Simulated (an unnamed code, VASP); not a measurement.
## One calculation of CuO, two programs

Contents of INCAR:

```
ALGO = Normal ; EDIFF = 1E-6
ENCUT = 520 ; GGA = PE
ISIF = 2 ; ISMEAR = 0
LASPH = T ; LCHARG = F
LREAL = F ; LWAVE = F
NBANDS = 25 ; NELM = 60
PREC = Accurate ; SIGMA = 0.028999999999999998
```

The input KPOINTS:

```
k-points
0
Gamma
  10 10 5
```

POSCAR

```
CuO
1.0
    2.3418500000     -1.7113000000      0.0000000000
    2.3418500000      1.7113000000      0.0000000000
   -0.8500274268      0.0000000000      5.0578693947
Cu O
2 2
Direct
    0.5000000000      0.0000000000      0.5000000000
    0.0000000000      0.5000000000      0.0000000000
    0.4184000000      0.5816000000      0.7500000000
    0.5816000000      0.4184000000      0.2500000000
```

input.yaml

```yaml
crystal:
  lattice:
    - [2.34185, -1.7113, 0.0]
    - [2.34185, 1.7113, 0.0]
    - [-0.8500274268, 0.0, 5.0578693947]
  atoms:
    - { symbol: Cu, position: [0.5, 0.0, 0.5] }
    - { symbol: Cu, position: [0.0, 0.5, 0.0] }
    - { symbol: O, position: [0.4184, 0.5816, 0.75] }
    - { symbol: O, position: [0.5816, 0.4184, 0.25] }
kpoints:
  mp_grid: { grid: [10, 10, 5] }
scf:
  occupations: { method: gaussian, width: 0.029 }
hamiltonian:
  xc: pbe
  pseudopotentials: { kind: all_electron, lapw: { basis_error: 0.002 } }
output:
  forces: true
  stress: true
  eigenvalues: true
```

Alike in both runs: task single point; functional PBE; k mesh 10 × 10 × 5; occupations gaussian, width 0.029 eV; no spin polarisation.

```csv
,VASP,unnamed code
version,VASP 6.6.1,unnamed code
potentials or method,"VASP PAW PBE potentials, release 64 (Cu, O), cutoff 520 eV","all-electron LAPW, scalar-relativistic"
```

```csv
,VASP,unnamed code,unnamed code less VASP
gap on the k mesh at the Fermi level (eV),none,none,-
pressure (GPa),6.4,5.7,-0.77
"traceless stress, the component that is largest in VASP (GPa)",-1.33,-1.31,+0.027
rms of the force components (eV/Å),0.089,0.105,+0.0164
```

Atom by atom the forces differ by 0.016 eV/Å (rms over components). A gap of «none» marks a metal or a gap that the smearing closes. The unnamed code ran all-electron here, and VASP with PAW potentials.

Run times:

- unnamed code: 38 s of wall time on 2 threads of an Intel Xeon at 2.7 GHz, started by `dft run input.yaml --threads 2 --pin off --max-ram 6144MiB --backend cpu --events-out ev --progress --plain --runs-dir out`.

Each time is that of a single run on a shared host, so it is rough. A time includes anything else that the run computed. The unnamed code was a development build.
